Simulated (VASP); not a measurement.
# Cd2Te (I4/mmm) in VASP: further runs

The runs below take Cd2Te through single point, relaxation of cell and atoms, with PBE.

Program: VASP 6.6.1. These are calculated values, not measurements. Logs are shortened: lines on timing, memory, paths and dates and some standing lists are left out, and cuts for length are marked.

**1. The cell of the first run**

The structure is tetragonal, space group I4/mmm (No. 139). The conventional cell has a = 5.993 Å, b = 5.993 Å, c = 5.797 Å, α = 90.00°, β = 90.00°, γ = 90.00°. Within 3.8 Å of Cd (site symmetry mmm) lie 2 Cd at 2.90 Å and 2 Te at 3.00 Å. Within 3.9 Å of Te (site symmetry 4/mmm) lie 4 Cd at 3.00 Å.

The cell was generated, and may not be a known phase.

**2. Single point, PBE**

File INCAR:

```
SYSTEM = Cd2Te
ALGO = Normal ; EDIFF = 1E-6
ENCUT = 500 ; GGA = PE
GGA_COMPAT = .False. ; ISIF = 2
ISMEAR = 0 ; LASPH = .True.
LCHARG = .False. ; LREAL = .False.
LWAVE = .False. ; NBANDS = 22
NELM = 120 ; PREC = Accurate
SIGMA = 0.2
```

File KPOINTS:

```
k-points
0
Gamma
  5 5 5
  0 0 0
```

File POSCAR:

```
Cd2Te
1.0
   -2.9963847969      2.9963847969      2.8984162242
    2.9963847969     -2.9963847969      2.8984162242
    2.9963847969      2.9963847969     -2.8984162242
Cd Te
2 1
Direct
    0.5000000000      0.0000000000      0.5000000000
    0.0000000000      0.5000000000      0.5000000000
    0.5000000000      0.5000000000      0.0000000000
```

Potentials or basis: VASP PAW PBE potentials, release 64 (Cd, Te).

Started as:

```
cat potpaw_PBE.64/Cd/POTCAR potpaw_PBE.64/Te/POTCAR > POTCAR
mpirun -np 1 vasp_std > vasp.out
```

OUTCAR:

```text
SYSTEM = Cd2Te
   EDIFF = 1E-6
   ENCUT = 500
   GGA = PE
   ISIF = 2
   ISMEAR = 0
   LASPH = .True.
   LREAL = .False.
   NELM = 120
   PREC = Accurate

 ion  position               nearest neighbor table
   1  0.500  0.000  0.500-   2 2.90   2 2.90   3 3.00   3 3.00
   2  0.000  0.500  0.500-   1 2.90   1 2.90   3 3.00   3 3.00
   3  0.500  0.500  0.000-   1 3.00   2 3.00   1 3.00   2 3.00

  LATTYP: Found a body centered tetragonal cell.
 ALAT       =     5.9927695938
 C/A-ratio  =     0.9673044087

  Lattice vectors:

 A1 = (  -2.9963847969,   2.9963847969,   2.8984162242)
 A2 = (   2.9963847969,  -2.9963847969,   2.8984162242)
 A3 = (   2.9963847969,   2.9963847969,  -2.8984162242)

Analysis of symmetry for initial positions (statically):
=====================================================================
 Subroutine PRICEL returns:
 Original cell was already a primitive cell.

 Routine SETGRP: Setting up the symmetry group for a
 body centered tetragonal supercell.

 Subroutine GETGRP returns: Found 16 space group operations
 (whereof 16 operations were pure point group operations)
 out of a pool of 16 trial point group operations.

The static configuration has the point symmetry D_4h.

Analysis of symmetry for dynamics (positions and initial velocities):
=====================================================================
 Subroutine PRICEL returns:
 Original cell was already a primitive cell.

 Routine SETGRP: Setting up the symmetry group for a
 body centered tetragonal supercell.

 Subroutine GETGRP returns: Found 16 space group operations
 (whereof 16 operations were pure point group operations)
 out of a pool of 16 trial point group operations.

The dynamic configuration has the point symmetry D_4h.

 Subroutine INISYM returns: Found 16 space group operations
 (whereof 16 operations are pure point group operations),
 and found     1 'primitive' translations

----------------------------------------------------------------------------------------

                                     Primitive cell

  volume of cell :     104.0917

  direct lattice vectors                    reciprocal lattice vectors
    -2.996384797  2.996384797  2.898416224     0.000000000  0.166867754  0.172508005
     2.996384797 -2.996384797  2.898416224     0.166867754  0.000000000  0.172508005
     2.996384797  2.996384797 -2.898416224     0.166867754  0.166867754  0.000000000

  length of vectors
     5.133951725  5.133951725  5.133951725     0.240008039  0.240008039  0.235986640

  position of ions in fractional coordinates (direct lattice)
     0.500000000  0.000000000  0.500000000
     0.000000000  0.500000000  0.500000000
     0.500000000  0.500000000  0.000000000

  ion indices of the primitive-cell ions
   primitive index   ion index
                 1           1
                 2           2
                 3           3

----------------------------------------------------------------------------------------

 KPOINTS: k-points

Automatic generation of k-mesh.
 Grid dimensions read from file:
 generate k-points for:    5    5    5

 Generating k-lattice:

  Cartesian coordinates                     Fractional coordinates (reciprocal lattice)
     0.000000000  0.033373551  0.034501601     0.200000000 -0.000000000  0.000000000
     0.033373551  0.000000000  0.034501601    -0.000000000  0.200000000  0.000000000
     0.033373551  0.033373551  0.000000000     0.000000000  0.000000000  0.200000000

  Length of vectors
     0.048001608  0.048001608  0.047197328

  Shift w.r.t. Gamma in fractional coordinates (k-lattice)
     0.000000000  0.000000000  0.000000000

 Subroutine IBZKPT returns following result:
 ===========================================

 Found     18 irreducible k-points:

 Following reciprocal coordinates:
            Coordinates               Weight
  0.000000  0.000000  0.000000      1.000000
  0.200000  0.000000 -0.000000      8.000000
  0.400000 -0.000000  0.000000      8.000000
  0.200000  0.200000 -0.000000      8.000000
  0.400000  0.200000 -0.000000     16.000000
 -0.400000  0.200000 -0.000000     16.000000
[... 10 lines left out ...]
 -0.400000  0.400000  0.400000      4.000000
 -0.400000 -0.400000  0.400000      2.000000
   k-points           NKPTS =     18   k-points in BZ     NKDIM =     18   number of bands    NBANDS=     22
   number of dos      NEDOS =    301   number of ions     NIONS =      3
   total plane-waves  NPLWV =  64000
   dimension x,y,z NGX =    40 NGY =   40 NGZ =   40
   dimension x,y,z NGXF=    80 NGYF=   80 NGZF=   80
   ions per type =               2   1
   NGX,Y,Z   is equivalent  to a cutoff of  12.95, 12.95, 12.95 a.u.
   NGXF,Y,Z  is equivalent  to a cutoff of  25.91, 25.91, 25.91 a.u.
 SYSTEM =  Cd2Te
   PREC   = accura    normal or accurate (medium, high low for compatibility)
   ISTART =      0    job   : 0-new  1-cont  2-samecut
   ICHARG =      2    charge: 1-file 2-atom 10-const
   ISPIN  =      1    spin polarized calculation?
   LNONCOLLINEAR =      F non collinear calculations
   LSORBIT =      F    spin-orbit coupling
   LASPH  =      T    aspherical Exc in radial PAW
   ENCUT  =  500.0 eV  36.75 Ry    6.06 a.u.   9.36  9.36  9.36*2*pi/ulx,y,z
   NELM   =    120;   NELMIN=  2; NELMDL= -5     # of ELM steps
   EDIFF  = 0.1E-05   stopping-criterion for ELM
   LREAL  =      F    real-space projection
   EDIFFG = 0.1E-04   stopping-criterion for IOM
   NSW    =      0    number of steps for IOM
   IBRION =     -1    ionic relax: 0-MD 1-quasi-New 2-CG
   NFREE  =      0    steps in history (QN), initial steepest desc. (CG)
   ISIF   =      2    stress and relaxation
   ISYM   =      2    0-nonsym 1-usesym 2-fastsym
   POTIM  = 0.5000    time-step for ionic-motion
   TEBEG  =    0.0;   TEEND  =   0.0 temperature during run
   PSTRESS=    0.0 pullay stress
   NELECT =      30.0000    total number of electrons
   NUPDOWN=      -1.0000    fix difference up-down
   EMIN   =  10.00;   EMAX   =-10.00  energy-range for DOS
   EFERMI =   0.00;   METHOD = LEGACY
   ISMEAR =     0;   SIGMA  =   0.20  broadening in eV -4-tet -1-fermi 0-gaus
   EFERMI_NEDOS =   21; number of points for ismear=-14 and -15
   IALGO  =     38    algorithm
   IMIX   =      4    mixing-type and parameters
     AMIX     =   0.40;   BMIX     =  1.00
     AMIX_MAG =   1.60;   BMIX_MAG =  1.00
  volume/ion in A,a.u.               =      34.70       234.15
  Fermi-wavevector in a.u.,A,eV,Ry     =   1.081376  2.043504 15.910291  1.169373
  Thomas-Fermi vector in A             =   2.217391
   LORBIT       =      0    0 simple, 1 ext, 2 COOP (PROOUT), +10 PAW based schemes
   GGA     = PE    functional components
   LHFCALC =     F    Hartree Fock is set to
   AEXX    =    0.0000 exact exchange contribution
   IVDW    =     0    specifies the selected vdW correction
   LEPSILON=     F    determine dielectric tensor
   LRPA    =     F    only Hartree local field effects (RPA)
 non-spin polarized calculation
 Gauss-broadening in eV      SIGMA  =   0.20
  energy-cutoff  :      500.00
  volume of cell :      104.09
 maximum number of plane-waves:      2667
 NGX is ok and might be reduce to    40

 number of electron      30.0000004 magnetization

 Free energy of the ion-electron system (eV)
  ---------------------------------------------------
  ext. energy  EPLUGINS =         0.00000000
  ---------------------------------------------------
  free energy    TOTEN  =        -4.56209266 eV

  energy without entropy =       -4.54724192  energy(sigma->0) =       -4.55466729

 E-fermi :   2.0381     XC(G=0):  -8.6097

 val. band max:        1.9505223527   @ k =  -0.2000  -0.4000   0.2000
 cond. band min:       2.0402184404   @ k =   0.2000   0.0000  -0.0000
 fundamental gap:      0.0896960877
 Fermi energy:         2.0381087241

 k-point     1 :       0.0000    0.0000    0.0000
  band No.  band energies     occupation
      1      -9.3291      2.00000
      2      -7.3637      2.00000
      3      -6.9180      2.00000
      4      -6.9180      2.00000
      5      -6.6844      2.00000
      6      -6.6140      2.00000
[... 14 lines left out ...]
     21       7.2879      0.00000
     22       7.2879      0.00000

 k-point     2 :       0.2000    0.0000   -0.0000
  band No.  band energies     occupation
      1      -9.2264      2.00000
      2      -7.2335      2.00000
      3      -6.8601      2.00000
      4      -6.8567      2.00000
      5      -6.6600      2.00000
      6      -6.6344      2.00000
[... 14 lines left out ...]
     21       8.1439      0.00000
     22       8.6177      0.00000

 k-point     3 :       0.4000   -0.0000    0.0000
  band No.  band energies     occupation
      1      -9.0458      2.00000
      2      -6.9081      2.00000
      3      -6.6992      2.00000
      4      -6.6943      2.00000
      5      -6.6863      2.00000
      6      -6.5979      2.00000
[... 14 lines left out ...]
     21       9.3841      0.00000
     22       9.4016      0.00000

 k-point     4 :       0.2000    0.2000   -0.0000
  band No.  band energies     occupation
      1      -9.1028      2.00000
      2      -6.8959      2.00000
      3      -6.7137      2.00000
      4      -6.6943      2.00000
      5      -6.6368      2.00000
      6      -6.6224      2.00000
[... 14 lines left out ...]
     21       8.6732      0.00000
     22       8.8415      0.00000

 k-point     5 :       0.4000    0.2000   -0.0000
  band No.  band energies     occupation
      1      -8.9557      2.00000
      2      -6.9250      2.00000
      3      -6.7086      2.00000
      4      -6.6682      2.00000
      5      -6.6599      2.00000
      6      -6.5719      2.00000
[... 267 lines left out ...]
 k-point    16 :      -0.2000   -0.2000    0.2000
  band No.  band energies     occupation
      1      -9.2354      2.00000
      2      -6.8920      2.00000
      3      -6.7080      2.00000
      4      -6.7080      2.00000
      5      -6.6417      2.00000
      6      -6.5855      2.00000
[... 14 lines left out ...]
     21       8.5288      0.00000
     22       9.4031      0.00000

 k-point    17 :      -0.4000    0.4000    0.4000
  band No.  band energies     occupation
      1      -9.0690      2.00000
      2      -7.3666      2.00000
      3      -6.8740      2.00000
      4      -6.8696      2.00000
      5      -6.5501      2.00000
      6      -6.5485      2.00000
[... 14 lines left out ...]
     21       9.8607      0.00000
     22      10.7053      0.00000

 k-point    18 :      -0.4000   -0.4000    0.4000
  band No.  band energies     occupation
      1      -9.1273      2.00000
      2      -7.2366      2.00000
      3      -6.8098      2.00000
      4      -6.8098      2.00000
      5      -6.5723      2.00000
      6      -6.5301      2.00000
[... 14 lines left out ...]
     21       9.9525      0.00000
     22      10.8859      0.00000

------------------------ aborting loop because EDIFF is reached ----------------------------------------

  FORCE on cell =-STRESS in cart. coord.  units (eV):
  Direction    XX          YY          ZZ          XY          YZ          ZX
  --------------------------------------------------------------------------------------
  -------------------------------------------------------------------------------------
  Total       -0.0618865     -0.0618865     -0.1827986      0.0000000      0.0000000      0.0000000
  in kB       -0.9525568     -0.9525568     -2.8136331      0.0000000      0.0000000      0.0000000
  external PRESSURE =      -1.5729156 kB  Pullay stress =       0.0000000 kB

 VOLUME and BASIS-vectors are now :
 -----------------------------------------------------------------------------
  energy-cutoff  :      500.00
  volume of cell :      104.09
      direct lattice vectors                 reciprocal lattice vectors
    -2.996384797  2.996384797  2.898416224     0.000000000  0.166867754  0.172508005
     2.996384797 -2.996384797  2.898416224     0.166867754  0.000000000  0.172508005
     2.996384797  2.996384797 -2.898416224     0.166867754  0.166867754  0.000000000

 POSITION                                       TOTAL-FORCE (eV/Angst)
 -----------------------------------------------------------------------------------
      0.00000      2.99638      0.00000        -0.000000      0.000000      0.000000
      2.99638      0.00000      0.00000         0.000000     -0.000000     -0.000000
      0.00000      0.00000      2.89842        -0.000000     -0.000000      0.000000
 -----------------------------------------------------------------------------------
    total drift:                               -0.000000     -0.000000      0.000000

  FREE ENERGIE OF THE ION-ELECTRON SYSTEM (eV)
  ---------------------------------------------------
  free  energy   TOTEN  =        -4.5620926572 eV

  energy  without entropy=       -4.5472419242  energy(sigma->0) =       -4.55466729
```

It took 40 s on 1 thread of Intel Xeon 8481C, shared host; peak memory 0.25 GiB.

What came out:

```
Free energy            : -4.5621 eV
Pressure               : -0.2 GPa
Band gap on the k mesh : zero (bands 15 and 16 overlap by 1.49 eV)
```

Caveat: spin-orbit coupling is left out, which moves the levels of the heavy elements.

**3. Relaxation of cell and atoms, PBE**

This run uses another cell than the first one, of 29.03 Å³/atom.

File INCAR:

```
ALGO = Normal
EDIFF = 1E-7
EDIFFG = -0.08
ENCUT = 500
GGA = PE
GGA_COMPAT = F
IBRION = 2
ISIF = 3
ISMEAR = 0
LASPH = T
LCHARG = F
LREAL = F
LWAVE = F
NELM = 120
NELMIN = 4
NSW = 36
PREC = Accurate
SIGMA = 0.2
```

File KPOINTS:

```
k-points
0
Gamma
  5 5 5
```

File POSCAR:

```
Cd2Te
1.0
   -2.6129719000      2.6129719000      3.1884714300
    2.6129719000     -2.6129719000      3.1884714300
    2.6129719000      2.6129719000     -3.1884714300
Cd Te
2 1
Direct
    0.7500000000      0.2500000000      0.5000000000
    0.2500000000      0.7500000000      0.5000000000
    0.5000000000      0.5000000000      0.0000000000
```

Potentials or basis: VASP PAW PBE potentials, release 64 (Cd, Te).

Started as:

```
cat potpaw_PBE.64/Cd/POTCAR potpaw_PBE.64/Te/POTCAR > POTCAR
mpirun -np 1 vasp_std > vasp.out
```

Run time: 3.9 min. Hardware: 1 thread of Intel Xeon 8481C, shared host; peak memory 0.23 GiB.

The run converged. Its results:

```
Free energy                           : -4.7908 eV
Relaxed volume                        : 31.26 Å³/atom
Relaxed cell                          : a = 4.958 Å, b = 4.958 Å, c = 4.958 Å, α = 109.70°, β = 109.70°, γ = 109.01°
Space group after relaxing (to 0.1 Å) : I4/mmm (No. 139)
Energy gained by relaxing             : 71.2 meV/atom
Ionic steps                           : 8
Pressure after relaxing               : 0.1 GPa
Band gap on the k mesh                : zero (bands 15 and 16 overlap by 1.44 eV)
```

Stress tensor (GPa, compression positive):
```
 0.32  0.00  0.00
 0.00  0.32  0.00
 0.00  0.00 -0.28
```

The path:
```csv
step,energy change (eV),largest force (eV/Å),pressure (GPa),volume (Å³)
1,0.0000,0.0000,3.74,87.08
2,-0.1074,0.0000,-0.05,95.89
3,-0.1076,0.0000,-0.22,96.42
4,-0.1173,0.0000,-0.22,96.24
5,-0.1505,0.0000,-0.23,95.61
6,-0.2118,0.0000,0.07,93.92
7,0.5993,0.0000,6.51,88.65
8,-0.2136,0.0000,0.12,93.79
```

Final structure:
```xyz
3
Lattice="-2.8540 2.8540 2.8786 2.8540 -2.8540 2.8786 2.8540 2.8540 -2.8786" Properties=species:S:1:pos:R:3 pbc="T T T"
Cd    0.0000    2.8540    1.4393
Cd    2.8540    0.0000    1.4393
Te    0.0000    0.0000    2.8786
```

Levels at points of the mesh, in eV from the Fermi level:
| k point | band 11 | band 12 | band 13 | band 14 | band 15 | band 16 | band 17 | band 18 | band 19 |
| --- | --- | --- | --- | --- | --- | --- | --- | --- | --- |
| (0.00, 0.00, 0.00) | -8.13 | -3.28 | -2.13 | -2.13 | -1.41 | 0.85 | 2.04 | 2.55 | 2.55 |

Caveat: spin-orbit coupling is left out, which moves the levels of the heavy elements.

**4. Single point, PBE**

This run uses another cell than the first one, of 26.92 Å³/atom.

File INCAR:

```
  PREC = Accurate
  ENCUT = 500
  EDIFF = 1E-6
  ISMEAR = 0
  SIGMA = 0.2
  LREAL = F
  LASPH = T
  NELM = 120
  ALGO = Normal
  ISIF = 2
  LWAVE = F
  LCHARG = F
  GGA = PE
  NBANDS = 22
  GGA_COMPAT = F
```

File KPOINTS:

```
Automatic mesh
0
Gamma
  7 7 7
```

File POSCAR:

```
Cd2Te
1.0
   -2.0766563723      2.0766563723      4.6811832558
    2.0766563723     -2.0766563723      4.6811832558
    2.0766563723      2.0766563723     -4.6811832558
Cd Te
2 1
Direct
    0.6622373902      0.6622373902      0.0000000000
    0.3377626098      0.3377626098      0.0000000000
    0.0000000000      0.0000000000      0.0000000000
```

Started as:

```
cat potpaw_PBE.64/Cd/POTCAR potpaw_PBE.64/Te/POTCAR > POTCAR
mpirun -np 1 vasp_std > vasp.out
```

Wall time 85 s (1 thread of Intel Xeon (Emerald Rapids), shared host); peak memory 0.27 GiB.

Results (log left out):

| Quantity | Value |
| --- | --- |
| Free energy | -4.6166 eV |
| Pressure | 0.3 GPa |
| Largest force | 0.074 eV/Å |
| Band gap on the k mesh | zero (bands 15 and 16 overlap by 1.91 eV) |

Forces on the atoms (eV/Å):
```
Cd   0.000  0.000  0.074
Cd   0.000  0.000 -0.074
Te   0.000  0.000  0.000
```

Stress tensor (GPa, compression positive):
```
 0.45  0.00  0.00
 0.00  0.45  0.00
 0.00  0.00 -0.04
```

Levels at points of the mesh, in eV from the Fermi level:
| k point | band 12 | band 13 | band 14 | band 15 | band 16 | band 17 | band 18 | band 19 |
| --- | --- | --- | --- | --- | --- | --- | --- | --- |
| (0.00, 0.00, 0.00) | -3.74 | -2.57 | -1.20 | -1.20 | 0.75 | 2.04 | 3.09 | 3.09 |

Caveat: spin-orbit coupling is left out, which moves the levels of the heavy elements.

(Part 1 of 2 ends here.)

The gap in the log of VASP goes by the Fermi energy; the results here count the filled bands.